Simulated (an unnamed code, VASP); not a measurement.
One calculation of Si3C2, two programs

File INCAR:

```
SYSTEM = Si3C2
ALGO     = Normal         ! electronic algorithm
EDIFF    = 1E-6           ! SCF threshold, eV
ENCUT    = 520            ! plane-wave cutoff, eV
GGA      = PE             ! functional
ISIF     = 2              ! what is computed and relaxed
ISMEAR   = 0              ! smearing method
LASPH    = .TRUE.         ! aspherical terms in the spheres
LCHARG   = .FALSE.        ! write CHGCAR
LREAL    = .FALSE.        ! projectors in reciprocal space
LWAVE    = .FALSE.        ! write WAVECAR
NBANDS   = 31             ! bands
NELM     = 60             ! most SCF steps
PREC     = Accurate       ! precision mode
SIGMA    = 0.2            ! smearing width, eV
```

The input KPOINTS:

```
k-points
0
G
  8 4 8
  0 0 0
```

The input POSCAR:

```
Si3C2
1.0
    1.4764893641     -2.5573545955      0.0000000000
   -4.4294680923     -2.5573545955      0.0000000000
    0.0000000000      1.7049030637     -6.5873819613
Si C
6 4
Direct
    0.5735936215      0.8578645405      0.1471872429
    0.0735936215      0.3578645405      0.1471872429
    0.2500000000      0.7500000000      0.5000000000
    0.7500000000      0.2500000000      0.5000000000
    0.9264063785      0.6421354595      0.8528127571
    0.4264063785      0.1421354595      0.8528127571
    0.6551944154      0.5517314718      0.3103888309
    0.1551944154      0.0517314718      0.3103888309
    0.8448055846      0.9482685282      0.6896111691
    0.3448055846      0.4482685282      0.6896111691
```

Input for the unnamed code:

```yaml
crystal:
  lattice:
    - [1.4764893641, -2.5573545955, 0.0]
    - [-4.4294680923, -2.5573545955, 0.0]
    - [0.0, 1.7049030637, -6.5873819613]
  atoms:
    - { symbol: Si, position: [0.5735936215, 0.8578645405, 0.1471872429] }
    - { symbol: Si, position: [0.0735936215, 0.3578645405, 0.1471872429] }
    - { symbol: Si, position: [0.25, 0.75, 0.5] }
    - { symbol: Si, position: [0.75, 0.25, 0.5] }
    - { symbol: Si, position: [0.9264063785, 0.6421354595, 0.8528127571] }
    - { symbol: Si, position: [0.4264063785, 0.1421354595, 0.8528127571] }
    - { symbol: C, position: [0.6551944154, 0.5517314718, 0.3103888309] }
    - { symbol: C, position: [0.1551944154, 0.0517314718, 0.3103888309] }
    - { symbol: C, position: [0.8448055846, 0.9482685282, 0.6896111691] }
    - { symbol: C, position: [0.3448055846, 0.4482685282, 0.6896111691] }
basis:
  ecutwfc: 420
kpoints:
  mp_grid: { grid: [8, 4, 8] }
hamiltonian:
  xc: pbe
scf:
  occupations: { method: gaussian, width: 0.2 }
  lower_state_search: "off"
output:
  forces: true
  stress: true
  eigenvalues: true
```

Alike in both runs: task single point; functional PBE; k mesh 8 × 4 × 8; occupations gaussian, width 0.2 eV; no spin polarisation.

|  | VASP | unnamed code |
| --- | --- | --- |
| version | VASP 6.6.1 | unnamed code |
| potentials or method | VASP PAW PBE potentials, release 64 (Si, C) | scalar-relativistic, plane waves, PAW |
| plane-wave cutoff (eV) | 520 | 420 |
| valence electrons in the cell | 40 | 40 |

|  | VASP | unnamed code | unnamed code less VASP |
| --- | --- | --- | --- |
| gap on the k mesh at the Fermi level (eV) | none | none | - |
| pressure (GPa) | 0.2 | 0.1 | -0.07 |
| traceless stress, the component that is largest in VASP (GPa) | -0.71 | -0.71 | +0.002 |
| rms of the force components (eV/Å) | 0.030 | 0.029 | -0.0006 |

Atom by atom the forces differ by 0.004 eV/Å (rms over components). A gap of «none» marks a metal or a gap that the smearing closes.

How long it took:

- unnamed code: 13 s of wall time on 1 thread of an Intel Xeon at 2.7 GHz, started by `dft run input.yaml --threads 1 --pin off --max-ram 2560MiB --backend cpu --events-out ev --progress --plain --runs-dir out`.

Each run was timed once on a host shared with other jobs, which can slow it. A time includes anything else that the run computed. The unnamed code was a development build. These times show the scale of the cost.
